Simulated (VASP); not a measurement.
A run of VASP 6.6.1 is set up as follows.

INCAR

```
  PREC = Accurate
  ENCUT = 500
  EDIFF = 1E-7
  ISMEAR = -1
  SIGMA = 0.05
  LREAL = False
  LASPH = True
  NELM = 120
  ALGO = Normal
  ISIF = 3
  LWAVE = False
  LCHARG = False
  GGA = PS
  IBRION = 2
  NSW = 60
  EDIFFG = -0.005
  PSTRESS = 2200.0
  GGA_COMPAT = False
  NELMIN = 4
```

The input KPOINTS:

```
Automatic mesh
0
Gamma
  9 9 12
```

POSCAR

```
Sb
1.0
    4.2029806457      0.0000000000      0.0000000000
   -2.1014903228      3.6398880108      0.0000000000
    0.0000000000      0.0000000000      2.6058480003
Sb
3
Direct
    0.0000000000      0.0000000000      0.0000000000
    0.3333333333      0.6666666667      0.5000000000
    0.6666666667      0.3333333333      0.5000000000
```

Potentials or basis: VASP PAW PBE potentials, release 64 (Sb).

Command:

```bash
$ cat potpaw_PBE.64/Sb/POTCAR > POTCAR
$ mpirun -np 1 vasp_std > vasp.out
```

Predict the relaxed cell.

a = 4.281 Å, b = 4.281 Å, c = 2.533 Å, α = 90.00°, β = 90.00°, γ = 120.00°.

Predict the relaxed volume.

13.40 Å³/atom.

Predict the space group after relaxing (to 0.1 Å).

P6/mmm (No. 191).

Final structure:
```xyz
3
Lattice="4.2813 0.0000 0.0000 -2.1407 3.7077 0.0000 0.0000 0.0000 2.5333" Properties=species:S:1:pos:R:3 pbc="T T T"
Sb   -2.1407    3.7077    0.0000
Sb    0.0000    2.4718    1.2667
Sb    2.1407    1.2359    1.2667
```

Caveat: the cell is relaxed towards a set pressure, so the run minimises the enthalpy, not the energy; the highest band is partly filled, so the run has too few bands; the PAW data sets were made with another functional, which shifts forces and pressure a little.

Run time: the PBEsol cell relaxation behind this (3 atoms in its input) took 3.5 min of wall time on one MPI rank of Intel Xeon (Emerald Rapids). The host was shared, so the time is rough.
